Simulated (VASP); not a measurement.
# TiCo in VASP: further runs

TiCo is run at these levels: PBE; tasks: single point.

All numbers are computed with VASP 6.6.1; they aren't measurements. Logs are shortened: lines on timing, memory, paths and dates and some standing lists are left out, and cuts for length are marked.

### Step 1. The cell of the first run

The cell holds a disordered packing, 16 atoms: a = 6.212 Å, b = 6.332 Å, c = 6.284 Å, α = 92.24°, β = 88.95°, γ = 90.44°.

### Step 2. Single point, PBE

INCAR reads:

```
PREC = Accurate ; ENCUT = 520
EDIFF = 1E-6 ; ISMEAR = -1
SIGMA = 0.2396 ; LREAL = Auto
LASPH = T ; NELM = 60
ALGO = Normal ; ISIF = 2
LWAVE = F ; LCHARG = T
GGA = PE ; LELF = T
LVHAR = T ; ISYM = 0
NBANDS = 98
```

KPOINTS reads:

```
Automatic mesh
0
Gamma
  1 1 1
  0.25 0.25 0.25
```

POSCAR reads:

```
TiCo
1.0
    6.2119360000     -0.0237870000      0.0571590000
   -0.0237870000      6.3309150000     -0.1234120000
    0.0571590000     -0.1234120000      6.2827850000
Ti Co
8 8
Direct
    0.0102946623      0.4461245338      0.8803894592
    0.1799358107      0.5750974991      0.3097693111
    0.0808197715      0.0352542502      0.1357501841
    0.2624882470      0.1763906278      0.5392608779
    0.4252182678      0.4278912976      0.8362214957
    0.4942886808      0.9058262798      0.2149834486
    0.6704427912      0.7460920198      0.8125331153
    0.7064522275      0.1472752197      0.5967776116
    0.4274724418      0.7801783777      0.5261052983
    0.8581014217      0.6000325593      0.2143995058
    0.9514757330      0.7417024014      0.5483916090
    0.4833969421      0.2981680455      0.1794233018
    0.4769639271      0.0630596236      0.8441122103
    0.7959296136      0.1571581245      0.1860511951
    0.2179040894      0.7558409829      0.8981600783
    0.6955279517      0.5116466303      0.5135222122
```

Potentials or basis: VASP PAW PBE potentials, release 64 (Ti_sv, Co).

Launch:

```bash
> cat potpaw_PBE.64/Ti_sv/POTCAR potpaw_PBE.64/Co/POTCAR > POTCAR
> mpirun -np 1 vasp_std > vasp.out
```

OUTCAR:

```text
PREC = Accurate
   ENCUT = 520
   EDIFF = 1E-6
   ISMEAR = -1
   LREAL = Auto
   LASPH = T
   NELM = 60
   ISIF = 2
   GGA = PE
   ISYM = 0

 ion  position               nearest neighbor table
   1  0.010  0.446  0.880-  15 2.34  10 2.46   5 2.59  11 2.89   7 2.90  14 2.99
   2  0.180  0.575  0.310-  10 2.11  11 2.28   9 2.41  12 2.68  15 2.87
   3  0.081  0.035  0.136-  14 1.95  15 2.42   6 2.76   4 2.90  12 3.00
   4  0.262  0.176  0.539-  13 2.49   5 2.62   9 2.72  12 2.76   8 2.80   3 2.90
   5  0.425  0.428  0.836-  13 2.34  12 2.37  15 2.47   7 2.52   1 2.59   4 2.62  16 2.68   8 2.87
                             9 3.02
   6  0.494  0.906  0.215-   9 2.17  14 2.46  12 2.50  13 2.57   3 2.76  15 2.79   7 2.89  10 2.99

   7  0.670  0.746  0.813-  13 2.35  16 2.35  11 2.39   9 2.39   5 2.52  15 2.85   6 2.89   1 2.90
                            10 2.98
   8  0.706  0.147  0.597-  13 2.17  16 2.39  14 2.63   4 2.80   5 2.87   9 2.91  11 3.00
   9  0.427  0.780  0.526-   6 2.17  16 2.39   7 2.39   2 2.41  13 2.65  15 2.66   4 2.72   8 2.91
                            11 2.97   5 3.02
  10  0.858  0.600  0.214-   2 2.11  16 2.21  11 2.33   1 2.46  14 2.83   7 2.98   6 2.99  12 3.01

  11  0.951  0.742  0.548-  16 2.16   2 2.28  10 2.33   7 2.39  15 2.77   1 2.89   9 2.97   8 3.00

  12  0.483  0.298  0.179-  14 2.15   5 2.37   6 2.50  13 2.53   2 2.68   4 2.76  16 2.80   3 3.00
                            10 3.01
  13  0.477  0.063  0.844-   8 2.17   5 2.34   7 2.35   4 2.49  12 2.53  15 2.54   6 2.57   9 2.65
                            14 2.99
  14  0.796  0.157  0.186-   3 1.95  12 2.15   6 2.46   8 2.63  10 2.83  13 2.99   1 2.99  16 3.05

  15  0.218  0.756  0.898-   1 2.34   3 2.42   5 2.47  13 2.54   9 2.66  11 2.77   6 2.79   7 2.85
                             2 2.87
  16  0.696  0.512  0.514-  11 2.16  10 2.21   7 2.35   9 2.39   8 2.39   5 2.68  12 2.80  14 3.05

IMPORTANT INFORMATION: All symmetrisations will be switched off!
NOSYMM: (Re-)initialisation of all symmetry stuff for point group C_1.

----------------------------------------------------------------------------------------

                                     Primitive cell

  volume of cell :     246.9661

  direct lattice vectors                    reciprocal lattice vectors
     6.211936000 -0.023787000  0.057159000     0.160995990  0.000576575 -0.001453370
    -0.023787000  6.330915000 -0.123412000     0.000576575  0.158017621  0.003098676
     0.057159000 -0.123412000  6.282785000    -0.001453370  0.003098676  0.159239173

  length of vectors
     6.212244509  6.332162433  6.284256919     0.161003583  0.158049052  0.159275950

  position of ions in fractional coordinates (direct lattice)
     0.010294662  0.446124534  0.880389459
     0.179935811  0.575097499  0.309769311
     0.080819772  0.035254250  0.135750184
     0.262488247  0.176390628  0.539260878
     0.425218268  0.427891298  0.836221496
     0.494288681  0.905826280  0.214983449
     0.670442791  0.746092020  0.812533115
     0.706452228  0.147275220  0.596777612
     0.427472442  0.780178378  0.526105298
     0.858101422  0.600032559  0.214399506
     0.951475733  0.741702401  0.548391609
     0.483396942  0.298168045  0.179423302
     0.476963927  0.063059624  0.844112210
     0.795929614  0.157158125  0.186051195
     0.217904089  0.755840983  0.898160078
     0.695527952  0.511646630  0.513522212

  ion indices of the primitive-cell ions
   primitive index   ion index
                 1           1
                 2           2
                 3           3
                 4           4
                 5           5
                 6           6
                 7           7
                 8           8
                 9           9
                10          10
                11          11
                12          12
                13          13
                14          14
                15          15
                16          16

----------------------------------------------------------------------------------------

 KPOINTS: Automatic mesh

Automatic generation of k-mesh.
 Grid dimensions read from file:
 generate k-points for:    1    1    1

 Generating k-lattice:

  Cartesian coordinates                     Fractional coordinates (reciprocal lattice)
     0.160995990  0.000576575 -0.001453370     1.000000000 -0.000000000  0.000000000
     0.000576575  0.158017621  0.003098676     0.000000000  1.000000000  0.000000000
    -0.001453370  0.003098676  0.159239173     0.000000000  0.000000000  1.000000000

  Length of vectors
     0.161003583  0.158049052  0.159275950

  Shift w.r.t. Gamma in fractional coordinates (k-lattice)
     0.250000000  0.250000000  0.250000000

 Subroutine IBZKPT returns following result:
 ===========================================

 Found      1 irreducible k-points:

 Following reciprocal coordinates:
            Coordinates               Weight
[... 87 lines left out ...]
     12     -25.3669      2.00000
     13     -25.3331      2.00000
     14     -25.3116      2.00000
     15     -25.2904      2.00000
     16     -25.2768      2.00000
     17     -25.2658      2.00000
     18     -25.2451      2.00000
     19     -25.2258      2.00000
     20     -25.1925      2.00000
     21     -25.1799      2.00000
     22     -25.1685      2.00000
     23     -25.1393      2.00000
     24     -25.1214      2.00000
     25     -25.0980      2.00000
     26     -25.0887      2.00000
     27     -25.0373      2.00000
     28     -24.9818      2.00000
     29     -24.9488      2.00000
     30     -24.7665      2.00000
     31     -24.7229      2.00000
     32     -24.5766      2.00000
     33       1.8806      2.00000
     34       3.1256      2.00000
     35       3.7636      2.00000
     36       3.9803      2.00000
     37       4.2711      2.00000
     38       4.4278      2.00000
     39       4.5630      2.00000
     40       4.5886      2.00000
     41       4.6492      2.00000
     42       4.7189      2.00000
     43       4.8170      2.00000
     44       4.8428      2.00000
     45       4.9398      1.99999
     46       5.0057      1.99999
     47       5.0986      1.99999
     48       5.1513      1.99998
     49       5.2609      1.99997
     50       5.3159      1.99997
     51       5.3750      1.99996
     52       5.4873      1.99993
     53       5.5230      1.99992
     54       5.5756      1.99990
     55       5.6908      1.99984
     56       5.7493      1.99980
     57       5.8414      1.99970
     58       5.8766      1.99966
     59       5.9512      1.99953
     60       6.0472      1.99930
     61       6.1605      1.99888
     62       6.2071      1.99864
     63       6.2412      1.99843
     64       6.3249      1.99778
     65       6.3456      1.99758
     66       6.3838      1.99716
     67       6.4890      1.99560
     68       6.5540      1.99423
     69       6.6493      1.99143
     70       6.6691      1.99070
     71       6.7588      1.98650
     72       6.8750      1.97817
     73       6.9552      1.96962
     74       7.0358      1.95772
     75       7.0862      1.94808
     76       7.1511      1.93247
     77       7.1937      1.91986
     78       7.2926      1.88134
     79       7.3748      1.83673
     80       7.4777      1.75968
     81       7.6046      1.62352
     82       7.6739      1.52704
     83       7.7959      1.31982
     84       7.9242      1.06361
     85       8.0249      0.85454
     86       8.1170      0.67380
     87       8.1711      0.57690
     88       8.3210      0.35641
     89       8.4065      0.26352
     90       8.5140      0.17668
     91       8.6118      0.12106
     92       8.6373      0.10948
     93       8.7306      0.07552
     94       8.8491      0.04673
     95       8.9424      0.03191
     96       9.0045      0.02471
 [bands above 96 left out]

------------------------ aborting loop because EDIFF is reached ----------------------------------------

  FORCE on cell =-STRESS in cart. coord.  units (eV):
  Direction    XX          YY          ZZ          XY          YZ          ZX
  --------------------------------------------------------------------------------------
  -------------------------------------------------------------------------------------
  Total        4.8576752     -0.8315167     -4.1211960     -2.7258426      3.6355230     -2.2823112
  in kB       31.5138719     -5.3944138    -26.7360076    -17.6837376     23.5852338    -14.8063548
  external PRESSURE =      -0.2055165 kB  Pullay stress =       0.0000000 kB

 VOLUME and BASIS-vectors are now :
 -----------------------------------------------------------------------------
  energy-cutoff  :      520.00
  volume of cell :      246.97
      direct lattice vectors                 reciprocal lattice vectors
     6.211936000 -0.023787000  0.057159000     0.160995990  0.000576575 -0.001453370
    -0.023787000  6.330915000 -0.123412000     0.000576575  0.158017621  0.003098676
     0.057159000 -0.123412000  6.282785000    -0.001453370  0.003098676  0.159239173

 POSITION                                       TOTAL-FORCE (eV/Angst)
 -----------------------------------------------------------------------------------
      0.10366      2.71548      5.47683        -1.454128     -0.210839     -0.469899
      1.12178      3.59838      1.88552         1.628156     -1.002222     -0.339004
      0.50897      0.20452      0.85316         1.165327     -1.209151     -0.618463
      1.65719      1.04392      3.38130        -0.751693     -1.040959     -0.317498
      2.67905      2.59563      5.22530        -0.041537      0.886845      0.586405
      3.06123      5.69642      1.26716         0.879593     -0.779773     -0.254286
      4.19344      4.60722      5.05122         1.866129      0.591936      1.200965
      4.41904      0.84193      3.77163         1.909257     -0.472343     -1.132345
      2.66694      4.86415      3.23356        -1.071832      0.321429      1.235481
      5.32845      3.75188      1.32202        -1.583868      0.519641     -2.505241
      5.92421      4.60534      3.40828         1.640906      2.365519      1.080735
      3.00599      1.85404      1.11811        -1.759488      0.721669      1.154698
      3.00962      0.28371      5.32286        -0.973660     -0.256247      0.871982
      4.95116      0.95306      1.19502         0.269945      1.598409     -0.022918
      1.38696      4.66914      5.56212        -0.038746      0.140593     -0.522849
      4.33776      3.15927      3.20296        -1.684362     -2.174508      0.052237
 -----------------------------------------------------------------------------------
    total drift:                               -0.008030      0.008735     -0.028897

  FREE ENERGIE OF THE ION-ELECTRON SYSTEM (eV)
  ---------------------------------------------------
  free  energy   TOTEN  =      -115.9271112341 eV

  energy  without entropy=     -112.0327840283  energy(sigma->0) =     -113.97994763
```

Wall time 4.6 min (1 thread of Intel Xeon 8259CL, shared host); peak memory 0.34 GiB.

Results:

```
Free energy   : -115.9271 eV
Pressure      : 0.0 GPa
Largest force : 3.075 eV/Å
```

Forces in eV/Å, atoms in the order of the input:
```
Ti  -1.454 -0.211 -0.470
Ti   1.628 -1.002 -0.339
Ti   1.165 -1.209 -0.618
Ti  -0.752 -1.041 -0.317
Ti  -0.042  0.887  0.586
Ti   0.880 -0.780 -0.254
Ti   1.866  0.592  1.201
Ti   1.909 -0.472 -1.132
Co  -1.072  0.321  1.235
Co  -1.584  0.520 -2.505
Co   1.641  2.366  1.081
Co  -1.759  0.722  1.155
Co  -0.974 -0.256  0.872
Co   0.270  1.598 -0.023
Co  -0.039  0.141 -0.523
Co  -1.684 -2.175  0.052
```

Stress tensor (GPa, compression positive):
```
 3.15 -1.77 -1.48
-1.77 -0.54  2.36
-1.48  2.36 -2.67
```

Caveat: the k points lie up to 1.01 Å⁻¹ apart, too coarse for converged energies, forces and pressures; atoms lie so close that the PAW spheres overlap strongly, which falsifies energies and pressures; the atoms stand as in a frame of molecular dynamics; the run has no spin polarisation. Spin polarisation is off, so any magnetic state and its effect on volume and gap are missing.

### Step 3. Single point, PBE

INCAR reads:

```
SYSTEM = TiCo
ALGO = Normal
EDIFF = 1E-7
ENCUT = 520
GGA = PE
ISIF = 2
ISMEAR = -1
ISYM = 0
LASPH = .TRUE.
LCHARG = .FALSE.
LREAL = Auto
LWAVE = .FALSE.
NBANDS = 98
NELM = 60
PREC = Accurate
SIGMA = 0.2396
```

KPOINTS is that of step 2.

POSCAR reads:

```
TiCo
1.0
    6.2119360000     -0.0237870000      0.0571590000
   -0.0237870000      6.3309150000     -0.1234120000
    0.0571590000     -0.1234120000      6.2827850000
Ti Co
8 8
Direct
   -0.0505037382      0.3370517885      0.8521744702
    0.2526360525      0.5357283626      0.2960755277
    0.1675155940     -0.0570926387      0.1873858583
    0.1462465169      0.2193995772      0.4964372067
    0.4664244839      0.4241760217      0.8230520468
    0.6650572808      0.8615653613      0.2759808740
    0.6540123271      0.7918300024      0.8841396982
    0.7745908021      0.0602420277      0.5693851936
    0.3693400438      0.8414408968      0.5450872179
    0.8388030180      0.6299406969      0.0775159582
    0.9509165126      0.6656817188      0.4227864992
    0.5661233862      0.1859749928      0.2636250483
    0.3605304683      0.1055283467      0.8569430441
    0.8686778881      0.2442142826      0.2115971203
    0.1652764395      0.7168050652      0.9362826057
    0.6881738358      0.4444357924      0.5120623070
```

Potentials or basis: VASP PAW PBE potentials, release 64 (Ti_sv, Co).

Launch:

```bash
> cat potpaw_PBE.64/Ti_sv/POTCAR potpaw_PBE.64/Co/POTCAR > POTCAR
> mpirun -np 1 vasp_std > vasp.out
```

It took 5.2 min on 1 thread of Intel Xeon 8259CL, shared host; peak memory 0.34 GiB.

It converged, with:

```
Free energy   : -113.7645 eV
Pressure      : 1.3 GPa
Largest force : 5.582 eV/Å
```

Forces in eV/Å, atoms in the order of the input:
```
Ti   0.158  0.122  0.611
Ti   1.965  0.143 -1.292
Ti  -0.348  1.053  0.120
Ti   1.486 -0.169  0.445
Ti  -0.311  0.034  0.097
Ti  -1.521 -0.884  1.297
Ti  -1.337  1.605 -3.251
Ti  -0.435  0.212  1.454
Co  -0.294 -0.033  0.406
Co   1.376 -3.398  0.502
Co   0.812  0.403  2.251
Co  -5.535  0.596 -0.412
Co  -0.433 -0.651  0.227
Co   3.876  1.267 -0.737
Co   1.181 -0.500 -2.123
Co  -0.640  0.200  0.405
```

Stress tensor (GPa, compression positive):
```
-2.07  2.77 -3.04
 2.77  2.72  2.03
-3.04  2.03  3.16
```

Levels at points of the mesh, in eV from the Fermi level:
```csv
k point,band 81,band 82,band 83,band 84,band 85,band 86,band 87,band 88
"(0.25, 0.25, 0.25)",-0.27,-0.25,-0.17,-0.07,0.05,0.15,0.21,0.33
```

Caveat: the k points lie up to 1.01 Å⁻¹ apart, too coarse for converged energies, forces and pressures; atoms lie so close that the PAW spheres overlap strongly, which falsifies energies and pressures; the atoms stand as in a frame of molecular dynamics; the run has no spin polarisation.

### Step 4. Single point, PBE

INCAR reads:

```
ALGO     = Normal         # electronic algorithm
EDIFF    = 1E-7           # SCF threshold, eV
ENCUT    = 520            # plane-wave cutoff, eV
GGA      = PE             # functional
ISIF     = 2              # what is computed and relaxed
ISMEAR   = -1             # smearing method
ISYM     = 0            
LASPH    = True           # aspherical terms in the spheres
LCHARG   = False          # write CHGCAR
LREAL    = Auto         
LWAVE    = False          # write WAVECAR
NBANDS   = 98             # bands
NELM     = 60             # most SCF steps
PREC     = Accurate       # precision mode
SIGMA    = 0.2396         # smearing width, eV
```

KPOINTS is that of step 3.

POSCAR reads:

```
TiCo
1.0
    6.2119360000     -0.0237870000      0.0571590000
   -0.0237870000      6.3309150000     -0.1234120000
    0.0571590000     -0.1234120000      6.2827850000
Ti Co
8 8
Direct
    0.0225479776      0.3085122457      0.8801936233
    0.2023862297      0.5719308824      0.2562363569
    0.0263335217     -0.0348885982      0.1315095345
    0.2598692217      0.2088089417      0.4800112791
    0.5611851783      0.5390560689      0.8982857449
    0.5760087215      0.9405210220      0.1230927841
    0.7542498483      0.8175725691      0.6589480778
    0.7009361757      0.2208116602      0.5483962921
    0.3045430395      0.8314001747      0.4456104073
    0.8235213810      0.6419346694      0.0945185587
    0.9379701851      0.6824282155      0.4816592312
    0.4576861324      0.2788800838      0.1094798353
    0.2762866344      0.0291471723      0.8012287295
    0.9238913912      0.3155191521      0.3321097478
    0.1929294824      0.6573199841      0.8815247566
    0.5652882601      0.5389574088      0.3555815614
```

Launch:

```bash
> cat potpaw_PBE.64/Ti_sv/POTCAR potpaw_PBE.64/Co/POTCAR > POTCAR
> mpirun -np 1 vasp_std > vasp.out
```

It took 3.7 min on 1 thread of Intel Xeon 8259CL, shared host; peak memory 0.34 GiB.

The run converged. Its results:

* Free energy: -115.5813 eV
* Pressure: 0.0 GPa
* Largest force: 4.903 eV/Å

Forces in eV/Å, atoms in the order of the input:
```
Ti  -0.048  0.738  0.429
Ti   1.176 -0.943 -2.380
Ti   1.471 -0.474  0.571
Ti  -0.036 -0.352 -0.095
Ti  -1.776 -1.080 -1.121
Ti  -1.320 -0.147  0.707
Ti  -2.782  2.360  3.276
Ti  -1.362  0.212  0.661
Co   1.008  1.494  1.678
Co   1.388 -0.193  0.330
Co   2.201 -1.913 -2.028
Co  -0.892 -1.233 -0.436
Co   0.435 -0.005  0.366
Co   0.253  0.408 -2.121
Co  -0.354  0.883 -0.907
Co   0.636  0.244  1.070
```

Stress tensor (GPa, compression positive):
```
-0.03 -1.35 -4.72
-1.35  2.89  2.86
-4.72  2.86 -2.88
```

Levels at points of the mesh, in eV from the Fermi level:
```csv
k point,band 81,band 82,band 83,band 84,band 85,band 86,band 87,band 88
"(0.25, 0.25, 0.25)",-0.29,-0.24,-0.18,-0.12,0.04,0.16,0.19,0.38
```

Caveat: the k points lie up to 1.01 Å⁻¹ apart, too coarse for converged energies, forces and pressures; atoms lie so close that the PAW spheres overlap strongly, which falsifies energies and pressures; the atoms stand as in a frame of molecular dynamics; the run has no spin polarisation. Spin polarisation is off, so any magnetic state and its effect on volume and gap are missing.

### Step 5. The runs side by side

```tsv
cell	pressure (GPa)	largest force (eV/Å)
as given, atomic positions A	0.0	3.08
as given, atomic positions B	1.3	5.58
as given, atomic positions C	0.0	4.90
```

Alike in all rows: task single point; level PBE; potentials or basis VASP PAW PBE potentials, release 64 (Ti_sv, Co); no spin polarisation; k mesh 1 × 1 × 1, shifted; cutoff (eV) 520; smearing fermi-dirac 0.2396 eV.

Caveats: all runs use coarse meshes; atoms lie so close that the PAW spheres overlap strongly, which falsifies energies and pressures; the atoms stand as in a frame of molecular dynamics; the run has no spin polarisation.

Absolute energies hang on the potentials; compare differences alone.
